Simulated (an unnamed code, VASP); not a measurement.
**One calculation of KF, two programs**

```
K F
1.0
    -0.05709    2.65307    2.65307
     2.65307   -0.05709    2.65307
     2.65307    2.65307   -0.05709
K F
1 1
Cartesian
  0.0000 0.0000 0.0000
  2.6245 2.6245 2.6245
```

Alike in both runs: task single point; functional PBE; k mesh 8 × 8 × 8; occupations gaussian, width 0.05 eV; no spin polarisation.

|  | VASP | unnamed code |
| --- | --- | --- |
| version | VASP 6.6.1 | unnamed code |
| potentials or method | VASP PAW PBE potentials, release 64 (K_sv, F) | scalar-relativistic, plane waves, PAW |
| plane-wave cutoff (eV) | 520 | 520 |
| valence electrons in the cell | 16 | 16 |

The unnamed code gave:

* gap on the k mesh at the Fermi level (eV): 6.10
* least direct gap on the mesh (eV): 6.10
* pressure (GPa): 1.0
* traceless stress, the component that is largest in VASP (GPa): 0.27

**Question.** What did VASP give for the same quantities?

**Answer.** gap on the k mesh at the Fermi level (eV): 6.09; least direct gap on the mesh (eV): 6.09; pressure (GPa): 1.0; traceless stress, the component that is largest in VASP (GPa): 0.26.

The functional is the same, so the differences come from potentials, cutoffs and numerics.

How long it took:

|  | VASP | unnamed code |
| --- | --- | --- |
| wall time | not given | 1.1 s |
| run on | 1 core | 1 thread |
| processor | Intel Xeon Platinum 8259CL (Skylake/Cascade Lake) | Intel Xeon 6975P-C (Granite Rapids) |
| launch command | `mpirun -np 1 vasp_std > vasp.out` | `dft run input.yaml --threads 1 --pin off --max-ram 2048MiB --backend cpu --events-out ev --progress --plain --runs-dir out` |

Each run was timed once on a shared host, so it is rough. A run may also have computed things that aren't shown. The unnamed code was a development build.
